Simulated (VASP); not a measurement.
Write the native input for VASP 6.6.1 that does the following.

```
Task                   : single point
Functional             : PBEsol
Potentials or basis    : VASP PAW PBE potentials, release 64 (Ca_sv)
Cutoff                 : 500 eV
k mesh                 : 4 × 4 × 4
Occupations            : fermi-dirac, width 0.15 eV
Spin                   : no spin polarisation
Dipole correction      : no
Further INCAR settings : ALGO = Normal; EDIFF = 1e-06; NBANDS = 11
```

The structure of Ca lies in POSCAR:

```
Ca
1.0
    5.7086660000      0.0000000000      0.0000000000
    0.0000000000      5.7086660000      0.0000000000
    0.0000000000      0.0000000000      5.7086660000
Ca
1
Direct
    0.5000000000      0.5000000000      0.5000000000
```

This isn't the form of Ca at room conditions, which is fcc.

One way to write it, as run:

INCAR

```
SYSTEM = Ca
PREC     = Accurate       ! precision mode
ENCUT    = 500            ! plane-wave cutoff, eV
EDIFF    = 1E-6           ! SCF threshold, eV
ISMEAR   = -1             ! smearing method
SIGMA    = 0.15           ! smearing width, eV
LREAL    = .False.        ! projectors in reciprocal space
LASPH    = .True.         ! aspherical terms in the spheres
NELM     = 120            ! most SCF steps
ALGO     = Normal         ! electronic algorithm
ISIF     = 2              ! what is computed and relaxed
LWAVE    = .False.        ! write WAVECAR
LCHARG   = .False.        ! write CHGCAR
GGA      = PS             ! functional
NBANDS   = 11             ! bands
GGA_COMPAT= .False.
```

KPOINTS

```
regular mesh
0
Gamma
  4 4 4
  0 0 0
```

Potentials or basis: VASP PAW PBE potentials, release 64 (Ca_sv).

The run is started by

```sh
$ cat potpaw_PBE.64/Ca_sv/POTCAR > POTCAR
$ mpirun -np 1 vasp_std > vasp.out
```

Results of the run:

| Item | Value |
| --- | --- |
| Pressure | -0.6 GPa |
| Band gap on the k mesh | zero (bands 5 and 6 overlap by 0.19 eV) |

Caveat: the PAW data sets were made with another functional, which shifts forces and pressure a little.

Run time: 14 s on 1 thread of Intel(R) Xeon(R) Platinum 8559C (Emerald Rapids), with other jobs on the host, peak memory 0.23 GiB.
